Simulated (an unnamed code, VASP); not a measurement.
One calculation of Sc, two programs

File INCAR:

```
SYSTEM = Sc
PREC = Accurate
ENCUT = 500
EDIFF = 1E-6
ISMEAR = -1
SIGMA = 0.08
LREAL = .False.
LASPH = .True.
NELM = 200
ALGO = Normal
ISIF = 2
LWAVE = .False.
LCHARG = .False.
ISPIN = 2
MAGMOM = 1 1
LORBIT = 11
LMAXMIX = 4
GGA = PS
NBANDS = 22
GGA_COMPAT = .False.
```

Contents of KPOINTS:

```
regular mesh
0
Gamma
  14 14 8
  0 0 0
```

Contents of POSCAR:

```
Sc
1.0
    3.3130217784      0.0000000000      0.0000000000
   -1.6565108892      2.8691610234      0.0000000000
    0.0000000000      0.0000000000      5.3678884682
Sc
2
Direct
    0.3333333333      0.6666666667      0.2500000000
    0.6666666667      0.3333333333      0.7500000000
```

Input for the unnamed code:

```yaml
crystal:
  lattice:
    - [3.3130217784, 0.0, 0.0]
    - [-1.6565108892, 2.8691610234, 0.0]
    - [0.0, 0.0, 5.3678884682]
  atoms:
    - { symbol: Sc, position: [0.3333333333, 0.6666666667, 0.25], spin: 1.0 }
    - { symbol: Sc, position: [0.6666666667, 0.3333333333, 0.75], spin: 1.0 }
magnetization:
  spin_polarized: true
kpoints:
  mp_grid: { grid: [14, 14, 8] }
scf:
  occupations: { method: fermi_dirac, width: 0.08 }
hamiltonian:
  xc: pbesol
  pseudopotentials: { kind: all_electron, lapw: { basis_error: 0.00025 } }
output:
  forces: true
  stress: true
  eigenvalues: true
```

Change from the starting cell: volume scaled by 1.02.

Alike in both runs: task single point; functional PBEsol; k mesh 14 × 14 × 8; occupations fermi-dirac, width 0.08 eV; collinear spin.

|  | VASP | unnamed code |
| --- | --- | --- |
| version | VASP 6.6.1 | unnamed code |
| potentials or method | VASP PAW PBE potentials, release 64 (Sc_sv), cutoff 500 eV | all-electron LAPW, scalar-relativistic |

|  | VASP | unnamed code | unnamed code less VASP |
| --- | --- | --- | --- |
| pressure (GPa) | -3.6 | -3.6 | +0.01 |
| traceless stress, the component that is largest in VASP (GPa) | -1.66 | -1.66 | +0.002 |
| net moment per atom (μB) | 0.00 | 0.00 | 0.000 |

VASP's potentials were made for PBE, not for PBEsol. The unnamed code ran all-electron here, and VASP with PAW potentials. The unnamed code's warnings: seeded moment not kept.
